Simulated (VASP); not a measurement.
Set up this calculation in VASP 6.6.1, as the native input.

| Property | Result |
| --- | --- |
| Task | single point |
| Functional | PBE |
| Dispersion | D3(BJ) |
| Potentials or basis | VASP PAW PBE potentials, release 64 (W_sv, Se) |
| Cutoff | 400 eV |
| k mesh | 9 × 9 × 1 |
| Occupations | gaussian, width 0.02 eV |
| Spin | no spin polarisation |
| Dipole correction | yes |
| Further INCAR settings | ALGO = Normal; EDIFF = 1e-06; NBANDS = 20; NELMDL = -8 |

The structure of WSe2 lies in POSCAR:

```
WSe2
1.0
    3.2420000000      0.0000000000      0.0000000000
   -1.6210000000      2.8076543591      0.0000000000
    0.0000000000      0.0000000000     32.0000000000
W Se
1 2
Direct
    0.0000000000      0.0000000000      0.5000000000
    0.3333333333      0.6666666667      0.5526406250
    0.3333333333      0.6666666667      0.4473593750
```

These files were run (other wordings do the same):

INCAR

```
SYSTEM = WSe2
  PREC = Accurate
  ENCUT = 400
  EDIFF = 1E-6
  ISMEAR = 0
  SIGMA = 0.02
  LREAL = .False.
  LASPH = .True.
  NELM = 120
  ALGO = Normal
  ISIF = 2
  LWAVE = .False.
  LCHARG = .False.
  LDIPOL = .True.
  IDIPOL = 3
  DIPOL = 0.5 0.5 0.500
  GGA = PE
  IVDW = 12
  NBANDS = 20
  GGA_COMPAT = .False.
  NELMDL = -8
```

KPOINTS

```
regular mesh
0
Gamma
  9 9 1
  0 0 0
```

Potentials or basis: VASP PAW PBE potentials, release 64 (W_sv, Se).

The run is started by

```bash
$ cat potpaw_PBE.64/W_sv/POTCAR potpaw_PBE.64/Se/POTCAR > POTCAR
$ mpirun -np 1 vasp_std > vasp.out
```

Results of the run:

```json
{
 "Largest force": "0.352 eV/Å",
 "Band gap on the k mesh": "1.72 eV (least direct gap 1.82 eV)",
 "Dispersion energy per atom": "-0.347 eV"
}
```

Caveat: spin-orbit coupling is left out, which moves the levels of the heavy elements.

Wall time 68 s on 1 thread of Intel Xeon 8481C, on a shared host, peak memory 0.35 GiB.
